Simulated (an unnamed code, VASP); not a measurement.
**Two plane-wave programs on CuO**

```
Cu O
1.0
     3.83394    0.00000    5.05807
     0.00000    3.42300    0.00000
    -5.53406    0.00000    5.05807
Cu O
8 8
Direct
  0.12478 0.25187 0.87599
  0.62478 0.25187 0.37599
  0.37522 0.74813 0.62401
  0.87522 0.74813 0.12401
  0.37522 0.75187 0.12401
  0.87522 0.75187 0.62401
  0.12478 0.24813 0.37599
  0.62478 0.24813 0.87599
  0.12539 0.41353 0.12581
  0.62539 0.41353 0.62581
  0.37461 0.91353 0.87419
  0.87461 0.91353 0.37419
  0.37461 0.58647 0.37419
  0.87461 0.58647 0.87419
  0.12539 0.08647 0.62581
  0.62539 0.08647 0.12581
```

Alike in both runs: functional PBE; k mesh 3 × 5 × 3; collinear spin; Hubbard terms Cu d U = 9.0 eV.

The unnamed code relaxed the structure, and its values are those at the end. VASP's run is a single point on that final structure, the one shown.

|  | VASP | unnamed code |
| --- | --- | --- |
| version | VASP 6.6.1 | unnamed code |
| potentials or method | VASP PAW PBE potentials, release 64 (Cu, O) | scalar-relativistic, plane waves, PAW |
| plane-wave cutoff (eV) | 520 | 420 |
| occupations | gaussian, width 0.01 eV | fixed |
| valence electrons in the cell | 136 | 200 |

```csv
,VASP,unnamed code,unnamed code less VASP
gap on the k mesh at the Fermi level (eV),2.79,1.84,-0.951
least direct gap on the mesh (eV),2.91,1.96,-0.954
pressure (GPa),0.2,8.7,+8.50
rms of the force components (eV/Å),0.024,0.000,-0.0242
net moment per atom (μB),0.00,0.00,0.000
size of the moment on the site where the two differ most (μB),0.74,0.63,-0.108
```

Site moments also hang on the region over which each program counts them. The programs project onto different local orbitals, so the same U acts differently, and such runs can settle in different states. VASP's potentials hold 136 valence electrons a cell and the unnamed code's 200, so a difference there can come from the potentials and not from the codes. The unnamed code's warnings: end state compared, metallic iterate, stress scf threshold loose.

Cost of the runs:

|  | unnamed code | VASP |
| --- | --- | --- |
| wall time | 34 s | not given |
| run on | 8 threads | 4 cores (one MPI rank each) |
| processor | Intel Xeon 6975P-C (Granite Rapids) | AMD EPYC 7R13 (Zen 3) |
| launch command | `dft run input.yaml --threads 8 --pin off --max-ram 24576MiB --backend cpu --events-out ev --progress --plain --runs-dir out` | `mpirun -np 4 vasp_std > vasp.out` |

Each run was timed once on a host shared with other jobs, which can slow it. The unnamed code's time covers its whole relaxation, of 7 steps. The unnamed code was a development build.
